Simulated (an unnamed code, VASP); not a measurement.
Two plane-wave programs on AlAs2

File INCAR:

```
SYSTEM = AlAs2
PREC = Accurate
ENCUT = 600
EDIFF = 1E-6
ISMEAR = 0
SIGMA = 0.1
LREAL = .FALSE.
LASPH = .TRUE.
NELM = 80
ALGO = Normal
ISIF = 3
LWAVE = .FALSE.
LCHARG = .FALSE.
GGA = PE
IBRION = 2
NSW = 90
EDIFFG = -0.04
```

Contents of KPOINTS:

```
regular mesh
0
G
  4 4 4
  0 0 0
```

POSCAR

```
AlAs2
1.0
    3.8808082500      0.0000000000      0.0000000000
    0.0000000000      3.8808082500      0.0000000000
    0.0000000000      0.0000000000      5.4882916600
Al As
1 2
Direct
    0.0000000000      0.0000000000      0.0000000000
    0.5000000000      0.0000000000      0.2500000000
    0.0000000000      0.5000000000      0.7500000000
```

Input for the unnamed code:

```yaml
crystal:
  lattice:
    - [3.88080825, 0.0, 0.0]
    - [0.0, 3.88080825, 0.0]
    - [0.0, 0.0, 5.48829166]
  atoms:
    - { symbol: Al, position: [0.0, 0.0, 0.0] }
    - { symbol: As, position: [0.5, 0.0, 0.25] }
    - { symbol: As, position: [0.0, 0.5, 0.75] }
basis:
  ecutwfc: 420
kpoints:
  mp_grid: { grid: [4, 4, 4] }
hamiltonian:
  xc: pbe
scf:
  occupations: { method: gaussian, width: 0.1 }
  lower_state_search: "off"
output:
  forces: true
  stress: true
  eigenvalues: true
relax:
  adjacent_minimum: "off"
  f_tol: 0.04
  max_steps: 70
  cell: { stress_tol: 0.4 }
```

Change from the starting cell: ordered vacancies on the cation sites of zinc blende (P-4m2, No. 115).

Alike in both runs: task relaxation of cell and atoms; functional PBE; k mesh 4 × 4 × 4; occupations gaussian, width 0.1 eV; no spin polarisation.

```csv
,VASP,unnamed code
version,VASP 6.6.1,unnamed code
potentials or method,"VASP PAW PBE potentials, release 64 (Al, As), cutoff 600 eV","scalar-relativistic, plane waves, PAW"
valence electrons in the cell,13,33
```

The unnamed code gave:

```
gap on the k mesh at the Fermi level, each at its own relaxed structure (eV) : none
relaxed volume (Å³/atom)                                                     : 21.03
relaxed cell length with the largest relative difference (Å)                 : 3.915
```

Question: Estimate VASP's values.

Answer: gap on the k mesh at the Fermi level, each at its own relaxed structure (eV): none; relaxed volume (Å³/atom): 21.00; relaxed cell length with the largest relative difference (Å): 3.910.

A gap of «none» marks a metal or a gap that the smearing closes. VASP's potentials hold 13 valence electrons a cell and the unnamed code's 33, so a difference there can come from the potentials and not from the codes.

The k mesh is coarse, so the values compare programs but aren't converged. Noted on VASP's run: the volume moved by over 15 %.

Run times:

- unnamed code: 43 s of wall time on 1 thread of an Arm Neoverse V1, started by `dft run input.yaml --threads 1 --pin off --max-ram 2048MiB --backend cpu --events-out ev --progress --plain --runs-dir out`.

Each run was timed once on a host shared with other jobs, which can slow it. The unnamed code's time covers its whole relaxation, of 12 steps. The unnamed code was a development build. These times show the scale of the cost.
